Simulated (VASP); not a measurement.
# BaZrO3 (Pm-3m) in VASP: notebook

BaZrO3 is run at these levels: r2SCAN; tasks: single point.

Program: VASP 6.6.1. These are calculated values, not measurements. Logs are shortened: lines on timing, memory, paths and dates and some standing lists are left out, and cuts for length are marked.

## (1) The cell of the first run

It takes space group Pm-3m (No. 221, cubic). The conventional cell has a = 4.119 Å, b = 4.119 Å, c = 4.119 Å, α = 90.00°, β = 90.00°, γ = 90.00°. Within 3.8 Å of Ba (site symmetry m-3m) lie 12 O at 2.91 Å and 8 Zr at 3.57 Å. Zr (site symmetry m-3m) has 6 O at 2.06 Å within 2.7 Å. O (site symmetry 4/mmm) has 2 Zr at 2.06 Å within 2.7 Å.

## (2) Single point, r2SCAN (13.98 Å³/atom)

POSCAR reads:

```
BaZrO3
1.0
    4.1193319520      0.0000000000      0.0000000000
    0.0000000000      4.1193319520      0.0000000000
    0.0000000000      0.0000000000      4.1193319520
Ba Zr O
1 1 3
Direct
    0.0000000000      0.0000000000      0.0000000000
    0.5000000000      0.5000000000      0.5000000000
    0.0000000000      0.5000000000      0.5000000000
    0.5000000000      0.0000000000      0.5000000000
    0.5000000000      0.5000000000      0.0000000000
```

INCAR.step1 reads:

```
SYSTEM = BaZrO3
PREC     = Accurate       ! precision mode
ENCUT    = 1480           ! plane-wave cutoff, eV
ISMEAR   = 0              ! smearing method
SIGMA    = 0.02           ! smearing width, eV
LREAL    = .False.        ! projectors in reciprocal space
LASPH    = .True.         ! aspherical terms in the spheres
NELM     = 120            ! most SCF steps
NBANDS   = 28             ! bands
GGA      = PE             ! functional
ALGO     = Normal         ! electronic algorithm
EDIFF    = 1E-5           ! SCF threshold, eV
LWAVE    = .True.         ! write WAVECAR
LCHARG   = .False.        ! write CHGCAR
GGA_COMPAT= .False.
```

INCAR.step2 reads:

```
SYSTEM = BaZrO3
PREC     = Accurate       ! precision mode
ENCUT    = 1480           ! plane-wave cutoff, eV
EDIFF    = 1E-6           ! SCF threshold, eV
ISMEAR   = 0              ! smearing method
SIGMA    = 0.02           ! smearing width, eV
LREAL    = .False.        ! projectors in reciprocal space
LASPH    = .True.         ! aspherical terms in the spheres
NELM     = 120            ! most SCF steps
ALGO     = Normal         ! electronic algorithm
ISIF     = 2              ! what is computed and relaxed
LWAVE    = .False.        ! write WAVECAR
LCHARG   = .False.        ! write CHGCAR
METAGGA  = R2SCAN         ! meta-GGA
LMIXTAU  = .True.       
NBANDS   = 28             ! bands
ISTART   = 1            
GGA_COMPAT= .False.
```

KPOINTS reads:

```
regular mesh
0
Gamma
  6 6 6
  0 0 0
```

Potentials or basis: VASP PAW PBE potentials, release 64 (Ba_sv, Zr_sv, O_h).

The run is started by

```console
$ cat potpaw_PBE.64/Ba_sv/POTCAR potpaw_PBE.64/Zr_sv/POTCAR potpaw_PBE.64/O_h/POTCAR > POTCAR
$ cp INCAR.step1 INCAR
$ mpirun -np 1 vasp_std > vasp.out
$ cp INCAR.step2 INCAR
$ mpirun -np 1 vasp_std > vasp.out
```

OUTCAR:

```text
SYSTEM = BaZrO3
   PREC = Accurate
   ENCUT = 1480
   EDIFF = 1E-6
   ISMEAR = 0
   LREAL = .False.
   LASPH = .True.
   NELM = 120
   ISIF = 2
   METAGGA = R2SCAN
   ISTART = 1

 ion  position               nearest neighbor table
   1  0.000  0.000  0.000-   3 2.91   4 2.91   5 2.91   3 2.91   4 2.91   3 2.91   5 2.91   3 2.91
                             4 2.91   5 2.91   4 2.91   5 2.91   2 3.57   2 3.57   2 3.57   2 3.57
   2  0.500  0.500  0.500-   3 2.06   4 2.06   5 2.06   5 2.06   4 2.06   3 2.06   1 3.57   1 3.57
                             1 3.57   1 3.57   1 3.57   1 3.57   1 3.57   1 3.57
   3  0.000  0.500  0.500-   2 2.06   2 2.06   1 2.91   1 2.91   1 2.91   1 2.91
   4  0.500  0.000  0.500-   2 2.06   2 2.06   1 2.91   1 2.91   1 2.91   1 2.91
   5  0.500  0.500  0.000-   2 2.06   2 2.06   1 2.91   1 2.91   1 2.91   1 2.91

  LATTYP: Found a simple cubic cell.
 ALAT       =     4.1193319520

  Lattice vectors:

 A1 = (   4.1193319520,   0.0000000000,   0.0000000000)
 A2 = (   0.0000000000,   4.1193319520,   0.0000000000)
 A3 = (   0.0000000000,   0.0000000000,   4.1193319520)

Analysis of symmetry for initial positions (statically):
=====================================================================
 Subroutine PRICEL returns:
 Original cell was already a primitive cell.

 Routine SETGRP: Setting up the symmetry group for a
 simple cubic supercell.

 Subroutine GETGRP returns: Found 48 space group operations
 (whereof 48 operations were pure point group operations)
 out of a pool of 48 trial point group operations.

The static configuration has the point symmetry O_h .

Analysis of symmetry for dynamics (positions and initial velocities):
=====================================================================
 Subroutine PRICEL returns:
 Original cell was already a primitive cell.

 Routine SETGRP: Setting up the symmetry group for a
 simple cubic supercell.

 Subroutine GETGRP returns: Found 48 space group operations
 (whereof 48 operations were pure point group operations)
 out of a pool of 48 trial point group operations.

The dynamic configuration has the point symmetry O_h .

 Subroutine INISYM returns: Found 48 space group operations
 (whereof 48 operations are pure point group operations),
 and found     1 'primitive' translations

----------------------------------------------------------------------------------------

                                     Primitive cell

  volume of cell :      69.9005

  direct lattice vectors                    reciprocal lattice vectors
     4.119331952  0.000000000  0.000000000     0.242757809  0.000000000  0.000000000
     0.000000000  4.119331952  0.000000000     0.000000000  0.242757809  0.000000000
     0.000000000  0.000000000  4.119331952     0.000000000  0.000000000  0.242757809

  length of vectors
     4.119331952  4.119331952  4.119331952     0.242757809  0.242757809  0.242757809

  position of ions in fractional coordinates (direct lattice)
     0.000000000  0.000000000  0.000000000
     0.500000000  0.500000000  0.500000000
     0.000000000  0.500000000  0.500000000
     0.500000000  0.000000000  0.500000000
     0.500000000  0.500000000  0.000000000

  ion indices of the primitive-cell ions
   primitive index   ion index
                 1           1
                 2           2
                 3           3
                 4           4
                 5           5

----------------------------------------------------------------------------------------

 KPOINTS: regular mesh

Automatic generation of k-mesh.
 Grid dimensions read from file:
 generate k-points for:    6    6    6

 Generating k-lattice:

  Cartesian coordinates                     Fractional coordinates (reciprocal lattice)
     0.040459635  0.000000000  0.000000000     0.166666667  0.000000000  0.000000000
     0.000000000  0.040459635  0.000000000     0.000000000  0.166666667  0.000000000
     0.000000000  0.000000000  0.040459635     0.000000000  0.000000000  0.166666667

  Length of vectors
     0.040459635  0.040459635  0.040459635

  Shift w.r.t. Gamma in fractional coordinates (k-lattice)
     0.000000000  0.000000000  0.000000000

 Subroutine IBZKPT returns following result:
 ===========================================

 Found     20 irreducible k-points:

 Following reciprocal coordinates:
            Coordinates               Weight
  0.000000  0.000000  0.000000      1.000000
  0.166667  0.000000  0.000000      6.000000
  0.333333  0.000000  0.000000      6.000000
  0.500000  0.000000  0.000000      3.000000
  0.166667  0.166667  0.000000     12.000000
  0.333333  0.166667  0.000000     24.000000
[... 12 lines left out ...]
  0.500000  0.500000  0.333333      6.000000
  0.500000  0.500000  0.500000      1.000000
   k-points           NKPTS =     20   k-points in BZ     NKDIM =     20   number of bands    NBANDS=     28
   number of dos      NEDOS =    301   number of ions     NIONS =      5
   total plane-waves  NPLWV = 157464
   dimension x,y,z NGX =    54 NGY =   54 NGZ =   54
   dimension x,y,z NGXF=   108 NGYF=  108 NGZF=  108
   ions per type =               1   1   3
   NGX,Y,Z   is equivalent  to a cutoff of  21.79, 21.79, 21.79 a.u.
   NGXF,Y,Z  is equivalent  to a cutoff of  43.59, 43.59, 43.59 a.u.
 SYSTEM =  BaZrO3
   PREC   = accura    normal or accurate (medium, high low for compatibility)
   ISTART =      1    job   : 0-new  1-cont  2-samecut
   ICHARG =      0    charge: 1-file 2-atom 10-const
   ISPIN  =      1    spin polarized calculation?
   LNONCOLLINEAR =      F non collinear calculations
   LSORBIT =      F    spin-orbit coupling
   LASPH  =      T    aspherical Exc in radial PAW
   ENCUT  = 1480.0 eV 108.78 Ry   10.43 a.u.  12.92 12.92 12.92*2*pi/ulx,y,z
   NELM   =    120;   NELMIN=  2; NELMDL=  0     # of ELM steps
   EDIFF  = 0.1E-05   stopping-criterion for ELM
   LREAL  =      F    real-space projection
   EDIFFG = 0.1E-04   stopping-criterion for IOM
   NSW    =      0    number of steps for IOM
   IBRION =     -1    ionic relax: 0-MD 1-quasi-New 2-CG
   NFREE  =      0    steps in history (QN), initial steepest desc. (CG)
   ISIF   =      2    stress and relaxation
   ISYM   =      2    0-nonsym 1-usesym 2-fastsym
   POTIM  = 0.5000    time-step for ionic-motion
   TEBEG  =    0.0;   TEEND  =   0.0 temperature during run
   PSTRESS=    0.0 pullay stress
   NELECT =      40.0000    total number of electrons
   NUPDOWN=      -1.0000    fix difference up-down
   EMIN   =  10.00;   EMAX   =-10.00  energy-range for DOS
   EFERMI =   0.00;   METHOD = LEGACY
   ISMEAR =     0;   SIGMA  =   0.02  broadening in eV -4-tet -1-fermi 0-gaus
   EFERMI_NEDOS =   21; number of points for ismear=-14 and -15
   IALGO  =     38    algorithm
   IMIX   =      4    mixing-type and parameters
     AMIX     =   0.40;   BMIX     =  1.00
     AMIX_MAG =   1.60;   BMIX_MAG =  1.00
  volume/ion in A,a.u.               =      13.98        94.34
  Fermi-wavevector in a.u.,A,eV,Ry     =   1.359152  2.568425 25.133964  1.847294
  Thomas-Fermi vector in A             =   2.485924
   LORBIT       =      0    0 simple, 1 ext, 2 COOP (PROOUT), +10 PAW based schemes
   METAGGA = R2SCAN    functional components
   LHFCALC =     F    Hartree Fock is set to
   AEXX    =    0.0000 exact exchange contribution
   IVDW    =     0    specifies the selected vdW correction
   LEPSILON=     F    determine dielectric tensor
   LRPA    =     F    only Hartree local field effects (RPA)
 non-spin polarized calculation
 Gauss-broadening in eV      SIGMA  =   0.02
  energy-cutoff  :     1480.00
  volume of cell :       69.90
 maximum number of plane-waves:      9104
 NGX is ok and might be reduce to    54
   NGX = 25   NGY = 25   NGZ = 25

 number of electron      40.0000002 magnetization

 Free energy of the ion-electron system (eV)
  ---------------------------------------------------
  ext. energy  EPLUGINS =         0.00000000
  ---------------------------------------------------
  free energy    TOTEN  =       -84.95634416 eV

  energy without entropy =      -84.95634416  energy(sigma->0) =      -84.95634416

 E-fermi :   4.3619     XC(G=0): -11.6799

 val. band max:        4.1845239160   @ k =   0.5000   0.5000   0.5000
 cond. band min:       8.0237450437   @ k =   0.0000   0.0000   0.0000
 fundamental gap:      3.8392211277
 Fermi energy:         4.3619449456

 k-point     1 :       0.0000    0.0000    0.0000
  band No.  band energies     occupation
      1     -43.9747      2.00000
      2     -21.6524      2.00000
      3     -21.4958      2.00000
      4     -21.4958      2.00000
      5     -21.4958      2.00000
      6     -13.2325      2.00000
[... 20 lines left out ...]
     27      12.7580      0.00000
     28      12.7580      0.00000

 k-point     2 :       0.1667    0.0000    0.0000
  band No.  band energies     occupation
      1     -43.9734      2.00000
      2     -21.7656      2.00000
      3     -21.4935      2.00000
      4     -21.4935      2.00000
      5     -21.4567      2.00000
      6     -13.2616      2.00000
[... 20 lines left out ...]
     27      12.7612      0.00000
     28      13.3260      0.00000

 k-point     3 :       0.3333    0.0000    0.0000
  band No.  band energies     occupation
      1     -43.9709      2.00000
      2     -21.9531      2.00000
      3     -21.4888      2.00000
      4     -21.4888      2.00000
      5     -21.4061      2.00000
      6     -13.4016      2.00000
[... 20 lines left out ...]
     27      12.7630      0.00000
     28      13.4536      0.00000

 k-point     4 :       0.5000    0.0000    0.0000
  band No.  band energies     occupation
      1     -43.9696      2.00000
      2     -22.0387      2.00000
      3     -21.4864      2.00000
      4     -21.4864      2.00000
      5     -21.3839      2.00000
      6     -13.4743      2.00000
[... 454 lines left out ...]
     27      13.3799      0.00000
     28      14.0971      0.00000

 k-point    19 :       0.5000    0.5000    0.3333
  band No.  band energies     occupation
      1     -43.9608      2.00000
      2     -21.8470      2.00000
      3     -21.8470      2.00000
      4     -21.7576      2.00000
      5     -21.4878      2.00000
      6     -12.1765      2.00000
[... 20 lines left out ...]
     27      13.6560      0.00000
     28      14.4274      0.00000

 k-point    20 :       0.5000    0.5000    0.5000
  band No.  band energies     occupation
      1     -43.9595      2.00000
      2     -21.8436      2.00000
      3     -21.8436      2.00000
      4     -21.8436      2.00000
      5     -21.4761      2.00000
      6     -11.8225      2.00000
[... 20 lines left out ...]
     27      14.2902      0.00000
     28      14.2902      0.00000

------------------------ aborting loop because EDIFF is reached ----------------------------------------

  FORCE on cell =-STRESS in cart. coord.  units (eV):
  Direction    XX          YY          ZZ          XY          YZ          ZX
  --------------------------------------------------------------------------------------
  -------------------------------------------------------------------------------------
  Total        5.5538824      5.5538824      5.5538824     -0.0000000     -0.0000000      0.0000000
  in kB      127.2995554    127.2995554    127.2995554     -0.0000000     -0.0000000      0.0000000
  external PRESSURE =     127.2995554 kB  Pullay stress =       0.0000000 kB

 VOLUME and BASIS-vectors are now :
 -----------------------------------------------------------------------------
  energy-cutoff  :     1480.00
  volume of cell :       69.90
      direct lattice vectors                 reciprocal lattice vectors
     4.119331952  0.000000000  0.000000000     0.242757809  0.000000000  0.000000000
     0.000000000  4.119331952  0.000000000     0.000000000  0.242757809  0.000000000
     0.000000000  0.000000000  4.119331952     0.000000000  0.000000000  0.242757809

 POSITION                                       TOTAL-FORCE (eV/Angst)
 -----------------------------------------------------------------------------------
      0.00000      0.00000      0.00000         0.000000      0.000000      0.000000
      2.05967      2.05967      2.05967         0.000000      0.000000      0.000000
      0.00000      2.05967      2.05967         0.000000      0.000000      0.000000
      2.05967      0.00000      2.05967         0.000000      0.000000      0.000000
      2.05967      2.05967      0.00000         0.000000      0.000000      0.000000
 -----------------------------------------------------------------------------------
    total drift:                                0.000000      0.000000      0.000000

  FREE ENERGIE OF THE ION-ELECTRON SYSTEM (eV)
  ---------------------------------------------------
  free  energy   TOTEN  =       -84.9563441563 eV

  energy  without entropy=      -84.9563441563  energy(sigma->0) =      -84.95634416
```

Wall time 19 min (1 thread of AMD EPYC 7R43 (Zen 3), shared host); peak memory 0.52 GiB.

Results:

```
Free energy            : -84.9563 eV
Pressure               : 12.7 GPa
Band gap on the k mesh : 3.84 eV (least direct gap 4.01 eV)
```

Levels at points of the mesh, in eV from the valence-band top:
| k point | band 18 | band 19 | band 20 | band 21 | band 22 | band 23 |
| --- | --- | --- | --- | --- | --- | --- |
| (0.00, 0.00, 0.00) | -0.17 | -0.17 | -0.17 | 3.84 | 3.84 | 3.84 |
| (0.50, 0.00, 0.00) | -1.80 | -0.38 | -0.38 | 4.33 | 6.60 | 6.60 |
| (0.50, 0.50, 0.00) | -0.93 | -0.67 | -0.08 | 6.56 | 6.56 | 7.31 |
| (0.50, 0.50, 0.50) | 0.00 | 0.00 | 0.00 | 6.85 | 6.85 | 6.85 |

Caveat: the cell stands under pressure; the PAW data sets were made with another functional, which shifts forces and pressure a little; spin-orbit coupling is left out, which moves the levels of the heavy elements. A k mesh can miss the band edges.

[end of part 1 of 2]
